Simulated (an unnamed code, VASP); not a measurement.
# One calculation of Sb, two programs

INCAR

```
SYSTEM = Sb
  ALGO = Normal
  EDIFF = 1E-6
  EDIFFG = -0.01
  ENCUT = 600
  GGA = RP
  IBRION = 2
  ISIF = 3
  ISMEAR = -1
  LASPH = .True.
  LCHARG = .False.
  LREAL = .False.
  LWAVE = .False.
  NELM = 80
  NSW = 80
  PREC = Accurate
  SIGMA = 0.1
```

File KPOINTS:

```
k-points
0
Gamma
  9 9 9
  0 0 0
```

File POSCAR:

```
Sb
1.0
    2.1540983456      1.2436692597      3.7580152782
   -2.1540983456      1.2436692597      3.7580152782
    0.0000000000     -2.4873385193      3.7580152782
Sb
2
Direct
    0.2330000000      0.2330000000      0.2330000000
    0.7670000000      0.7670000000      0.7670000000
```

Input for the unnamed code:

```yaml
crystal:
  lattice:
    - [2.1540983456, 1.2436692597, 3.7580152782]
    - [-2.1540983456, 1.2436692597, 3.7580152782]
    - [0.0, -2.4873385193, 3.7580152782]
  atoms:
    - { symbol: Sb, position: [0.233, 0.233, 0.233] }
    - { symbol: Sb, position: [0.767, 0.767, 0.767] }
hamiltonian:
  xc: rpbe
  pseudopotentials:
    kind: paw
    paw:
      Sb: "pseudopotentials/Sb.paw"
basis:
  ecutwfc: 420
  fft_grid_basis: typed
kpoints:
  mp_grid: { grid: [9, 9, 9], shift: [0, 0, 0] }
magnetization:
  spin_polarized: false
scf:
  occupations: { method: fermi_dirac, width: 0.1 }
relax:
  max_steps: 60
  f_tol: 0.01
  cell: {}
```

Alike in both runs: task relaxation of cell and atoms; functional RPBE; k mesh 9 × 9 × 9; occupations fermi-dirac, width 0.1 eV; no spin polarisation.

|  | VASP | unnamed code |
| --- | --- | --- |
| version | VASP 6.6.1 | unnamed code |
| potentials or method | VASP PAW PBE potentials, release 64 (Sb) | plane waves (420 eV) with PAW, scalar-relativistic |
| plane-wave cutoff (eV) | 600 | 420 |
| valence electrons in the cell | 10 | 30 |

The unnamed code gave:

```
relaxed volume (Å³/atom)                                                      : 33.38
relaxed length of the cell vector where the two differ most in proportion (Å) : 4.724
```

Question: What did VASP give for the same quantities?

Answer: Relaxed volume (Å³/atom): 33.17; relaxed length of the cell vector where the two differ most in proportion (Å): 4.702.

VASP's potentials were made for PBE, not for RPBE. VASP's potentials hold 10 valence electrons a cell and the unnamed code's 30, so a difference there can come from the potentials and not from the codes.

Neither program's run includes spin-orbit coupling.
